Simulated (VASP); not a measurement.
# MnO2 (fluorite type) (Fm-3m) in VASP: notebook, part 2 of 3

VASP 6.6.1. Earlier steps stand in the parts before.

### 3 Single point, PBE

This run uses another cell than the first one, of 8.22 Å³/atom, 1.020 times its volume.

INCAR

```
  PREC = Accurate
  ENCUT = 520
  EDIFF = 1E-6
  ISMEAR = -1
  SIGMA = 0.06122561905347299
  LREAL = F
  LASPH = T
  NELM = 80
  ALGO = Normal
  ISIF = 2
  LWAVE = F
  LCHARG = F
  GGA = PE
  NBANDS = 20
```

KPOINTS

```
Automatic mesh
0
Gamma
  14 14 14
```

POSCAR

```
MnO2
1.0
    0.0000000000      2.3098963861      2.3098963861
    2.3098963861      0.0000000000      2.3098963861
    2.3098963861      2.3098963861      0.0000000000
Mn O
1 2
Direct
    0.0000000000      0.0000000000      0.0000000000
    0.2500000000      0.2500000000      0.2500000000
    0.7500000000      0.7500000000      0.7500000000
```

Potentials or basis: VASP PAW PBE potentials, release 64 (Mn_pv, O).

Command:

```sh
$ cat potpaw_PBE.64/Mn_pv/POTCAR potpaw_PBE.64/O/POTCAR > POTCAR
$ mpirun -np 1 vasp_std > vasp.out
```

OUTCAR:

```text
PREC = Accurate
   ENCUT = 520
   EDIFF = 1E-6
   ISMEAR = -1
   LREAL = F
   LASPH = T
   NELM = 80
   ISIF = 2
   GGA = PE

 ion  position               nearest neighbor table
   1  0.000  0.000  0.000-   3 2.00   3 2.00   3 2.00   2 2.00   3 2.00   2 2.00   2 2.00   2 2.00

   2  0.250  0.250  0.250-   1 2.00   1 2.00   1 2.00   1 2.00
   3  0.750  0.750  0.750-   1 2.00   1 2.00   1 2.00   1 2.00

  LATTYP: Found a face centered cubic cell.
 ALAT       =     4.6197927722

  Lattice vectors:

 A1 = (   0.0000000000,   2.3098963861,   2.3098963861)
 A2 = (   2.3098963861,   0.0000000000,   2.3098963861)
 A3 = (   2.3098963861,   2.3098963861,   0.0000000000)

Analysis of symmetry for initial positions (statically):
=====================================================================
 Subroutine PRICEL returns:
 Original cell was already a primitive cell.

 Routine SETGRP: Setting up the symmetry group for a
 face centered cubic supercell.

 Subroutine GETGRP returns: Found 48 space group operations
 (whereof 48 operations were pure point group operations)
 out of a pool of 48 trial point group operations.

The static configuration has the point symmetry O_h .

Analysis of symmetry for dynamics (positions and initial velocities):
=====================================================================
 Subroutine PRICEL returns:
 Original cell was already a primitive cell.

 Routine SETGRP: Setting up the symmetry group for a
 face centered cubic supercell.

 Subroutine GETGRP returns: Found 48 space group operations
 (whereof 48 operations were pure point group operations)
 out of a pool of 48 trial point group operations.

The dynamic configuration has the point symmetry O_h .

 Subroutine INISYM returns: Found 48 space group operations
 (whereof 48 operations are pure point group operations),
 and found     1 'primitive' translations

----------------------------------------------------------------------------------------

                                     Primitive cell

  volume of cell :      24.6495

  direct lattice vectors                    reciprocal lattice vectors
     0.000000000  2.309896386  2.309896386    -0.216459926  0.216459926  0.216459926
     2.309896386  0.000000000  2.309896386     0.216459926 -0.216459926  0.216459926
     2.309896386  2.309896386  0.000000000     0.216459926  0.216459926 -0.216459926

  length of vectors
     3.266686797  3.266686797  3.266686797     0.374919589  0.374919589  0.374919589

  position of ions in fractional coordinates (direct lattice)
     0.000000000  0.000000000  0.000000000
     0.250000000  0.250000000  0.250000000
     0.750000000  0.750000000  0.750000000

  ion indices of the primitive-cell ions
   primitive index   ion index
                 1           1
                 2           2
                 3           3

----------------------------------------------------------------------------------------

 KPOINTS: Automatic mesh

Automatic generation of k-mesh.
 Grid dimensions read from file:
 generate k-points for:   14   14   14

 Generating k-lattice:

  Cartesian coordinates                     Fractional coordinates (reciprocal lattice)
    -0.015461423  0.015461423  0.015461423     0.071428571  0.000000000  0.000000000
     0.015461423 -0.015461423  0.015461423     0.000000000  0.071428571  0.000000000
     0.015461423  0.015461423 -0.015461423     0.000000000  0.000000000  0.071428571

  Length of vectors
     0.026779971  0.026779971  0.026779971

  Shift w.r.t. Gamma in fractional coordinates (k-lattice)
     0.000000000  0.000000000  0.000000000

 Subroutine IBZKPT returns following result:
 ===========================================

 Found    104 irreducible k-points:

 Following reciprocal coordinates:
            Coordinates               Weight
  0.000000  0.000000  0.000000      1.000000
  0.071429  0.000000  0.000000      8.000000
  0.142857  0.000000  0.000000      8.000000
  0.214286  0.000000  0.000000      8.000000
  0.285714  0.000000  0.000000      8.000000
  0.357143  0.000000  0.000000      8.000000
[... 16 lines left out ...]
  0.214286  0.142857  0.000000     24.000000
  0.285714  0.142857  0.000000     24.000000
 [... further k-points ...]
   k-points           NKPTS =    104   k-points in BZ     NKDIM =    104   number of bands    NBANDS=     20
   number of dos      NEDOS =    301   number of ions     NIONS =      3
   total plane-waves  NPLWV =  13824
   dimension x,y,z NGX =    24 NGY =   24 NGZ =   24
   dimension x,y,z NGXF=    48 NGYF=   48 NGZF=   48
   ions per type =               1   2
   NGX,Y,Z   is equivalent  to a cutoff of  12.21, 12.21, 12.21 a.u.
   NGXF,Y,Z  is equivalent  to a cutoff of  24.43, 24.43, 24.43 a.u.
 SYSTEM =  unknown system
   PREC   = accura    normal or accurate (medium, high low for compatibility)
   ISTART =      0    job   : 0-new  1-cont  2-samecut
   ICHARG =      2    charge: 1-file 2-atom 10-const
   ISPIN  =      1    spin polarized calculation?
   LNONCOLLINEAR =      F non collinear calculations
   LSORBIT =      F    spin-orbit coupling
   LASPH  =      T    aspherical Exc in radial PAW
   ENCUT  =  520.0 eV  38.22 Ry    6.18 a.u.   6.07  6.07  6.07*2*pi/ulx,y,z
   NELM   =     80;   NELMIN=  2; NELMDL= -5     # of ELM steps
   EDIFF  = 0.1E-05   stopping-criterion for ELM
   LREAL  =      F    real-space projection
   EDIFFG = 0.1E-04   stopping-criterion for IOM
   NSW    =      0    number of steps for IOM
   IBRION =     -1    ionic relax: 0-MD 1-quasi-New 2-CG
   NFREE  =      0    steps in history (QN), initial steepest desc. (CG)
   ISIF   =      2    stress and relaxation
   ISYM   =      2    0-nonsym 1-usesym 2-fastsym
   POTIM  = 0.5000    time-step for ionic-motion
   TEBEG  =    0.0;   TEEND  =   0.0 temperature during run
   PSTRESS=    0.0 pullay stress
   NELECT =      25.0000    total number of electrons
   NUPDOWN=      -1.0000    fix difference up-down
   EMIN   =  10.00;   EMAX   =-10.00  energy-range for DOS
   EFERMI =   0.00;   METHOD = LEGACY
   ISMEAR =    -1;   SIGMA  =   0.06  broadening in eV -4-tet -1-fermi 0-gaus
   EFERMI_NEDOS =   21; number of points for ismear=-14 and -15
   IALGO  =     38    algorithm
   IMIX   =      4    mixing-type and parameters
     AMIX     =   0.40;   BMIX     =  1.00
     AMIX_MAG =   1.60;   BMIX_MAG =  1.00
  volume/ion in A,a.u.               =       8.22        55.45
  Fermi-wavevector in a.u.,A,eV,Ry     =   1.644822  3.108264 36.809754  2.705441
  Thomas-Fermi vector in A             =   2.734723
   LORBIT       =      0    0 simple, 1 ext, 2 COOP (PROOUT), +10 PAW based schemes
   GGA     = PE    functional components
   LHFCALC =     F    Hartree Fock is set to
   AEXX    =    0.0000 exact exchange contribution
   IVDW    =     0    specifies the selected vdW correction
   LEPSILON=     F    determine dielectric tensor
   LRPA    =     F    only Hartree local field effects (RPA)
 non-spin polarized calculation
  energy-cutoff  :      520.00
  volume of cell :       24.65
 maximum number of plane-waves:       675
   NGX = 13   NGY = 13   NGZ = 13

 number of electron      25.0000005 magnetization

 Free energy of the ion-electron system (eV)
  ---------------------------------------------------
  ext. energy  EPLUGINS =         0.00000000
  ---------------------------------------------------
  free energy    TOTEN  =       -22.12961554 eV

  energy without entropy =      -22.07005915  energy(sigma->0) =      -22.09983735

 E-fermi :   7.1108     XC(G=0): -12.8897

 val. band max:        7.1104370132   @ k =  -0.4286   0.2857   0.1429
 cond. band min:       7.1141154280   @ k =  -0.2857   0.3571   0.0714
 fundamental gap:      0.0036784147
 Fermi energy:         7.1108067650

 k-point     1 :       0.0000    0.0000    0.0000
  band No.  band energies     occupation
      1     -41.4476      2.00000
      2     -41.4476      2.00000
      3     -41.4476      2.00000
      4     -13.9615      2.00000
      5      -9.0817      2.00000
      6       0.3117      2.00000
[... 12 lines left out ...]
     19      20.7568      0.00000
     20      20.7568      0.00000

 k-point     2 :       0.0714    0.0000    0.0000
  band No.  band energies     occupation
      1     -41.4506      2.00000
      2     -41.4480      2.00000
      3     -41.4480      2.00000
      4     -13.8987      2.00000
      5      -9.1727      2.00000
      6       0.3575      2.00000
[... 498 lines left out ...]
 k-point    24 :       0.2857    0.1429    0.0000
  band No.  band energies     occupation
      1     -41.4774      2.00000
      2     -41.4555      2.00000
      3     -41.4553      2.00000
      4     -13.1190      2.00000
      5     -10.0772      2.00000
      6       0.6780      2.00000
[... 12 lines left out ...]
     19      23.1396      0.00000
     20      23.4238      0.00000

 [... further k-points ...]
[... 5 lines left out ...]
  --------------------------------------------------------------------------------------
  -------------------------------------------------------------------------------------
  Total        0.1514623      0.1514623      0.1514623      0.0000000      0.0000000     -0.0000000
  in kB        9.8448163      9.8448163      9.8448163      0.0000000      0.0000000     -0.0000000
  external PRESSURE =       9.8448163 kB  Pullay stress =       0.0000000 kB

 VOLUME and BASIS-vectors are now :
 -----------------------------------------------------------------------------
  energy-cutoff  :      520.00
  volume of cell :       24.65
      direct lattice vectors                 reciprocal lattice vectors
     0.000000000  2.309896386  2.309896386    -0.216459926  0.216459926  0.216459926
     2.309896386  0.000000000  2.309896386     0.216459926 -0.216459926  0.216459926
     2.309896386  2.309896386  0.000000000     0.216459926  0.216459926 -0.216459926

 POSITION                                       TOTAL-FORCE (eV/Angst)
 -----------------------------------------------------------------------------------
      0.00000      0.00000      0.00000        -0.000000      0.000000     -0.000000
      1.15495      1.15495      1.15495         0.000000      0.000000      0.000000
      3.46484      3.46484      3.46484        -0.000000     -0.000000     -0.000000
 -----------------------------------------------------------------------------------
    total drift:                               -0.000000      0.000000      0.000000

  FREE ENERGIE OF THE ION-ELECTRON SYSTEM (eV)
  ---------------------------------------------------
  free  energy   TOTEN  =       -22.1296155406 eV

  energy  without entropy=      -22.0700591500  energy(sigma->0) =      -22.09983735
```

stdout:

```text
POSCAR found type information on POSCAR MnO
 POSCAR found :  2 types and       3 ions
 scaLAPACK will be used
 LDA part: xc-table for (Slater+PW92), standard interpolation
 POSCAR, INCAR and KPOINTS ok, starting setup
 FFT: planning ... GRIDC
 FFT: planning ... GRID_SOFT
 FFT: planning ... GRID
 WAVECAR not read
 entering main loop
```

Run time: 25 s. Hardware: 1 thread of Intel Xeon Platinum 8559C (Emerald Rapids), shared host; peak memory 0.17 GiB.

What came out:

```yaml
Free_energy: -22.1296 eV
Pressure: 1.0 GPa
```

Levels at points of the mesh, in eV from the Fermi level:
```csv
k point,band 9,band 10,band 11,band 12,band 13,band 14,band 15,band 16,band 17,band 18
"(0.00, 0.00, 0.00)",-1.33,-1.33,-1.33,-0.81,-0.81,3.02,3.02,3.02,8.12,13.65
"(0.50, 0.00, 0.00)",-4.01,-3.38,-3.38,-0.57,-0.57,0.66,2.81,2.81,11.13,13.96
"(0.50, 0.50, 0.00)",-2.97,-2.97,-0.33,-0.21,-0.16,0.70,2.42,2.42,11.18,14.47
```

Caveat: an odd number of electrons without spin polarisation forces a metal; a magnetic or distorted state may lie lower; the run has no spin polarisation; semilocal functionals often make such compounds metallic where correlation or magnetic order opens a gap, which also shifts bond lengths.

### 4 Single point, PBE

This run uses another cell than the first one, of 8.22 Å³/atom, 1.020 times its volume.

INCAR

```
SYSTEM = MnO2
ALGO     = Normal         ! electronic algorithm
EDIFF    = 1E-7           ! SCF threshold, eV
ENCUT    = 520            ! plane-wave cutoff, eV
GGA      = PE             ! functional
ISIF     = 2              ! what is computed and relaxed
ISMEAR   = -1             ! smearing method
LASPH    = .TRUE.         ! aspherical terms in the spheres
LCHARG   = .FALSE.        ! write CHGCAR
LREAL    = .FALSE.        ! projectors in reciprocal space
LWAVE    = .FALSE.        ! write WAVECAR
NBANDS   = 20             ! bands
NELM     = 80             ! most SCF steps
PREC     = Accurate       ! precision mode
SIGMA    = 0.06122561905347299 ! smearing width, eV
```

KPOINTS

```
k-points
0
G
  14 14 14
  0 0 0
```

POSCAR is that of step 3.

Potentials or basis: VASP PAW PBE potentials, release 64 (Mn_pv, O).

Command:

```sh
$ cat potpaw_PBE.64/Mn_pv/POTCAR potpaw_PBE.64/O/POTCAR > POTCAR
$ mpirun -np 1 vasp_std > vasp.out
```

OUTCAR:

```text
SYSTEM = MnO2
   EDIFF = 1E-7
   ENCUT = 520
   GGA = PE
   ISIF = 2
   ISMEAR = -1
   LASPH = .TRUE.
   LREAL = .FALSE.
   NELM = 80
   PREC = Accurate

 ion  position               nearest neighbor table
   1  0.000  0.000  0.000-   3 2.00   3 2.00   3 2.00   2 2.00   3 2.00   2 2.00   2 2.00   2 2.00

   2  0.250  0.250  0.250-   1 2.00   1 2.00   1 2.00   1 2.00
   3  0.750  0.750  0.750-   1 2.00   1 2.00   1 2.00   1 2.00

  LATTYP: Found a face centered cubic cell.
 ALAT       =     4.6197927722

  Lattice vectors:

 A1 = (   0.0000000000,   2.3098963861,   2.3098963861)
 A2 = (   2.3098963861,   0.0000000000,   2.3098963861)
 A3 = (   2.3098963861,   2.3098963861,   0.0000000000)

Analysis of symmetry for initial positions (statically):
=====================================================================
 Subroutine PRICEL returns:
 Original cell was already a primitive cell.

 Routine SETGRP: Setting up the symmetry group for a
 face centered cubic supercell.

 Subroutine GETGRP returns: Found 48 space group operations
[... 159 lines left out ...]
  ---------------------------------------------------
  ext. energy  EPLUGINS =         0.00000000
  ---------------------------------------------------
  free energy    TOTEN  =       -22.12961559 eV

  energy without entropy =      -22.07005874  energy(sigma->0) =      -22.09983717

 E-fermi :   7.1110     XC(G=0): -12.8897

 val. band max:        7.1106467444   @ k =  -0.4286   0.2857   0.1429
 cond. band min:       7.1143296493   @ k =  -0.2857   0.3571   0.0714
 fundamental gap:      0.0036829049
 Fermi energy:         7.1110136913

 k-point     1 :       0.0000    0.0000    0.0000
  band No.  band energies     occupation
      1     -41.4473      2.00000
      2     -41.4473      2.00000
      3     -41.4473      2.00000
      4     -13.9615      2.00000
      5      -9.0816      2.00000
      6       0.3118      2.00000
[... 541 lines left out ...]
     19      23.1396      0.00000
     20      23.4238      0.00000

 [... further k-points ...]
[... 5 lines left out ...]
  --------------------------------------------------------------------------------------
  -------------------------------------------------------------------------------------
  Total        0.1429078      0.1429078      0.1429078     -0.0000000     -0.0000000      0.0000000
  in kB        9.2887841      9.2887841      9.2887841     -0.0000000     -0.0000000      0.0000000
  external PRESSURE =       9.2887841 kB  Pullay stress =       0.0000000 kB

 VOLUME and BASIS-vectors are now :
 -----------------------------------------------------------------------------
  energy-cutoff  :      520.00
  volume of cell :       24.65
      direct lattice vectors                 reciprocal lattice vectors
     0.000000000  2.309896386  2.309896386    -0.216459926  0.216459926  0.216459926
     2.309896386  0.000000000  2.309896386     0.216459926 -0.216459926  0.216459926
     2.309896386  2.309896386  0.000000000     0.216459926  0.216459926 -0.216459926

 POSITION                                       TOTAL-FORCE (eV/Angst)
 -----------------------------------------------------------------------------------
      0.00000      0.00000      0.00000         0.000000      0.000000      0.000000
      1.15495      1.15495      1.15495        -0.000000      0.000000     -0.000000
      3.46484      3.46484      3.46484         0.000000     -0.000000     -0.000000
 -----------------------------------------------------------------------------------
    total drift:                               -0.000000      0.000000      0.000000

  FREE ENERGIE OF THE ION-ELECTRON SYSTEM (eV)
  ---------------------------------------------------
  free  energy   TOTEN  =       -22.1296155926 eV

  energy  without entropy=      -22.0700587386  energy(sigma->0) =      -22.09983717
```

stdout:

```text
POSCAR found type information on POSCAR MnO
 POSCAR found :  2 types and       3 ions
 scaLAPACK will be used
 LDA part: xc-table for (Slater+PW92), standard interpolation
 POSCAR, INCAR and KPOINTS ok, starting setup
 FFT: planning ... GRIDC
 FFT: planning ... GRID_SOFT
 FFT: planning ... GRID
 WAVECAR not read
 entering main loop
```

It took 28 s on 1 thread of Intel Xeon Platinum 8559C (Emerald Rapids), shared host; peak memory 0.17 GiB.

Results:

| Quantity | Value |
| --- | --- |
| Free energy | -22.1296 eV |
| Pressure | 0.9 GPa |

Caveat: an odd number of electrons without spin polarisation forces a metal; a magnetic or distorted state may lie lower; the run has no spin polarisation; semilocal functionals often make such compounds metallic where correlation or magnetic order opens a gap, which also shifts bond lengths. With open d or f shells a metallic result of PBE can be an artefact of self-interaction; +U or a hybrid may open a gap.

(Continued in part 3 of 3.)
